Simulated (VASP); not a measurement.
The system is LiF.

```
Li F
1.0
     0.03990    1.99487    1.99487
     1.99487    0.03990    1.99487
     2.03477    2.03477    0.00000
Li F
1 1
Direct
  0.00000 0.00000 0.00000
  0.50000 0.50000 0.50000
```

This cell differs from its parent crystal: shear xy strain +4.0%.

Base run:

| Quantity | Value |
| --- | --- |
| Program | VASP 6.6.1 |
| Functional | PBE |
| Potentials or basis | VASP PAW PBE potentials, release 64 (Li_sv, F) |
| Cutoff | 750 eV |
| k mesh | 10 × 10 × 10 |
| Occupations | fermi-dirac, width 0.02 eV |
| Spin | no spin polarisation |

Its results: band gap on the k mesh 9.22 eV; pressure 3.7 GPa.

Question: The run is repeated on the same cell with these changes: functional from PBE to r2SCAN; cutoff from 750 eV to 830 eV; occupations from fermi-dirac, width 0.02 eV to gaussian, width 0.01 eV. What comes out?

Answer: Band gap on the k mesh 10.43 eV; pressure -0.4 GPa.

Caveats: the cell stands under pressure (at least some runs); the PAW data sets were made with another functional, which shifts forces and pressure a little (at least some runs).

A k mesh can miss the band edges.

Wall time of the runs with 2 atoms in the input: PBE single point, 23 s; r2SCAN single point, 1.9 min. They ran on one MPI rank of Intel Xeon 6975P-C (Granite Rapids). Launch command: `mpirun -np 1 vasp_std > vasp.out`. This isn't a like-for-like benchmark. The hosts were shared, so the times are rough.
